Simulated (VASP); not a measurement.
A run of VASP 6.6.1 is set up as follows.

The input INCAR:

```
ALGO = Normal
DIPOL = 0.5 0.5 0.675
EDIFF = 1E-6
ENCUT = 520
GGA_COMPAT = False
IDIPOL = 3
ISIF = 2
ISMEAR = 1
LASPH = True
LCHARG = True
LDIPOL = True
LELF = True
LREAL = False
LVACPOTAV = True
LVHAR = True
LWAVE = False
NBANDS = 74
NELM = 120
NELMDL = -8
PREC = Accurate
SIGMA = 0.1
```

File KPOINTS:

```
k-points
0
Gamma
  6 6 1
```

File POSCAR:

```
HfN
1.0
    0.0000000286      6.1561463390      0.0000000000
   -5.3313791333     -3.0780731447      0.0000000000
    0.0000000000      0.0000000000     26.7914699022
Hf N
8 8
Direct
    1.0000000000      0.6666666667      0.6024745256
    1.0011923148      0.1705915610      0.6027593210
    0.5027325796      0.6654743519      0.6027593210
    0.4960751056      0.1639340871      0.6027593210
    0.3333367648      0.8330277569      0.7083704711
    0.3333333333      0.3333333333      0.7083571150
    0.8336389098      0.8336423413      0.7083704711
    0.8330243254      0.3333299018      0.7083704711
    0.1648183221      0.9998294143      0.6477971617
    0.1683444256      0.5018483446      0.6477971617
    0.6666666667      1.0000000000      0.6475090619
    0.6668372524      0.4983222411      0.6477971617
    0.5000426902      0.1666439798      0.7401086224
    0.5000226869      0.6667320438      0.7401086224
   -0.0000653771      0.1666239764      0.7401086224
    0.0000000000      0.6666666667      0.7401131758
```

Potentials or basis: VASP PAW LDA potentials, release 64 (Hf_pv, N).

The run is started by

```console
$ cat potpaw_LDA.64/Hf_pv/POTCAR potpaw_LDA.64/N/POTCAR > POTCAR
$ mpirun -np 1 vasp_std > vasp.out
```

(1) Estimate the largest force.

(2) What does it give for the band gap on the k mesh?

## Answers

(1) 0.479 eV/Å.

(2) zero (bands 60 and 61 overlap by 0.01 eV).

Caveat: spin-orbit coupling is left out, which moves the levels of the heavy elements.

The LDA single point behind this (16 atoms in its input) needed 44 min of wall time on one MPI rank of virtual AMD Turin. The host was shared with other jobs, which can slow a run.
